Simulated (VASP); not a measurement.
## CuO: single point with LDA

CuO:

```
Cu O
1.0
     0.00000    2.11656    2.11656
     2.11656    0.00000    2.11656
     2.11656    2.11656    0.00000
Cu O
1 1
Direct
  0.02950 0.02810 0.90803
  0.47050 0.47190 0.59197
```

```yaml
Program: VASP 6.6.1
Task: single point
Functional: LDA
Potentials_or_basis: VASP PAW LDA potentials, release 64 (Cu, O)
Cutoff: 520 eV
k_mesh: 11 × 11 × 11
Occupations: fermi-dirac, width 0.05 eV
Spin: no spin polarisation
Dipole_correction: no
k_mesh_for_the_DOS: 17 × 17 × 17
Occupations_for_the_DOS: tetrahedron
Further_INCAR_settings: ALGO = Normal; EDIFF = 1e-06; NBANDS = 16
```

```
Valence electrons inside the program's atomic spheres : Cu 9.95; O 4.94
```

Levels at points of the mesh, in eV from the Fermi level:
| k point | band 7 | band 8 | band 9 | band 10 | band 11 | band 12 |
| --- | --- | --- | --- | --- | --- | --- |
| (0.00, 0.00, 0.00) | -0.47 | -0.22 | -0.19 | 1.54 | 16.81 | 18.01 |

It took 3.5 min on 1 thread of Intel(R) Xeon(R) 6975P-C (Granite Rapids), with other jobs on the host, peak memory 0.78 GiB.

Caveat: an odd number of electrons without spin polarisation forces a metal; a magnetic or distorted state may lie lower; semilocal functionals often make such compounds metallic where correlation or magnetic order opens a gap, which also shifts bond lengths.
